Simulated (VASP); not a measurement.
Input of a VASP 6.6.1 run:

Contents of INCAR:

```
  PREC = Accurate
  ENCUT = 600
  EDIFF = 1E-6
  ISMEAR = 0
  SIGMA = 0.1
  LREAL = F
  LASPH = T
  NELM = 120
  ALGO = Normal
  ISIF = 2
  LWAVE = F
  LCHARG = F
  GGA = PE
  NBANDS = 35
  GGA_COMPAT = F
```

The input KPOINTS:

```
Automatic mesh
0
Gamma
  6 6 2
```

POSCAR

```
NaTa3O2
1.0
    3.1070464094      0.0000000000      0.0000000000
   -1.5535232047      2.6907811213      0.0000000000
    0.0000000000      0.0000000000      9.8042604842
Na Ta O
1 3 2
Direct
    0.0000000000      0.0000000000      0.5000000000
    0.0000000000      0.0000000000      0.0000000000
    0.6666666667      0.3333333333      0.7680601893
    0.3333333333      0.6666666667      0.2319398107
    0.6666666667      0.3333333333      0.3571711670
    0.3333333333      0.6666666667      0.6428288330
```

Potentials or basis: VASP PAW PBE potentials, release 64 (Na_pv, Ta_pv, O).

The run is started by

```console
$ cat potpaw_PBE.64/Na_pv/POTCAR potpaw_PBE.64/Ta_pv/POTCAR potpaw_PBE.64/O/POTCAR > POTCAR
$ mpirun -np 1 vasp_std > vasp.out
```

What does it give for the pressure?

2.3 GPa.

Estimate the largest force.

0.291 eV/Å.

What does it give for the band gap on the k mesh?

Zero (bands 26 and 27 overlap by 0.08 eV).

Stress tensor (GPa, compression positive):
```
-3.34  0.00  0.00
 0.00 -3.34  0.00
 0.00  0.00 13.46
```

Caveat: the k points lie up to 0.39 Å⁻¹ apart; spin-orbit coupling is left out, which moves the levels of the heavy elements.

Time and hardware: the PBE single point behind this (6 atoms in its input) took 1.8 min of wall time on one MPI rank of Intel Xeon 8259CL. The host was shared, so the time is rough.
